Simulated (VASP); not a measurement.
Wanted: the native input for a VASP 6.6.1 run.

```yaml
Task: single point
Functional: LDA
Potentials_or_basis: VASP PAW LDA potentials, release 64 (Ni)
Cutoff: 520 eV
k_mesh: 24 × 24 × 13
Occupations: fermi-dirac, width 0.1 eV
Spin: no spin polarisation
Dipole_correction: no
Further_INCAR_settings: ALGO = Normal; EDIFF = 1e-06; NBANDS = 17
```

The structure of Ni lies in POSCAR:

```
Ni
1.0
    2.4162110961      0.0000000000      0.0000000000
   -1.2081055480      2.0925001901      0.0000000000
    0.0000000000      0.0000000000      3.9731629570
Ni
2
Direct
    0.3333333333      0.6666666667      0.2500000000
    0.6666666667      0.3333333333      0.7500000000
```

This isn't the form of Ni at room conditions, which is fcc.

One way to write it, as run:

INCAR

```
SYSTEM = Ni
PREC = Accurate
ENCUT = 520
EDIFF = 1E-6
ISMEAR = -1
SIGMA = 0.1
LREAL = .FALSE.
LASPH = .TRUE.
NELM = 100
ALGO = Normal
ISIF = 2
LWAVE = .FALSE.
LCHARG = .TRUE.
GGA = CA
LELF = .TRUE.
LVHAR = .TRUE.
NBANDS = 17
```

KPOINTS

```
regular mesh
0
G
  24 24 13
  0 0 0
```

Potentials or basis: VASP PAW LDA potentials, release 64 (Ni).

The run is started by

```sh
$ cat potpaw_LDA.64/Ni/POTCAR > POTCAR
$ mpirun -np 1 vasp_std > vasp.out
```

Results of the run:

```
Pressure               : -0.1 GPa
Band gap on the k mesh : zero (bands 10 and 11 overlap by 0.56 eV)
```

Caveat: the run has no spin polarisation.

It took 3 min on 1 thread of Intel Xeon 8259CL, with other jobs on the host, peak memory 0.23 GiB.
